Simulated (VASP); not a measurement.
Here is a VASP 6.6.1 calculation.

Contents of INCAR:

```
SYSTEM = Fe
PREC = Accurate
ENCUT = 600
EDIFF = 1E-7
ISMEAR = 0
SIGMA = 0.1
LREAL = .FALSE.
LASPH = .TRUE.
NELM = 200
ALGO = Normal
ISIF = 3
LWAVE = .FALSE.
LCHARG = .FALSE.
ISPIN = 2
MAGMOM = 2.24
LORBIT = 11
LMAXMIX = 4
GGA = PS
IBRION = 2
NSW = 70
EDIFFG = -0.004
PSTRESS = 125.0
GGA_COMPAT = .FALSE.
NELMIN = 4
```

KPOINTS

```
Automatic mesh
0
G
  22 22 22
  0 0 0
```

File POSCAR:

```
Fe
1.0
   -1.3706695938      1.3706695938      1.3706695938
    1.3706695938     -1.3706695938      1.3706695938
    1.3706695938      1.3706695938     -1.3706695938
Fe
1
Direct
    0.0000000000      0.0000000000      0.0000000000
```

Potentials or basis: VASP PAW PBE potentials, release 64 (Fe).

Run with:

```console
$ cat potpaw_PBE.64/Fe/POTCAR > POTCAR
$ mpirun -np 1 vasp_std > vasp.out
```

Question: Estimate the net moment.

Answer: 2.03 μB per cell.

Question: Estimate the space group after relaxing (to 0.1 Å).

Answer: Im-3m (No. 229).

Final structure:
```
CELL_PARAMETERS angstrom
-1.37036 1.37036 1.37036
1.37036 -1.37036 1.37036
1.37036 1.37036 -1.37036
ATOMIC_POSITIONS crystal
Fe 0.00000 0.00000 0.00000
```

Run time: the PBEsol cell relaxation behind this needed 2.5 min of wall time on one MPI rank of virtual AMD Turin. The host was shared, so the time is rough.
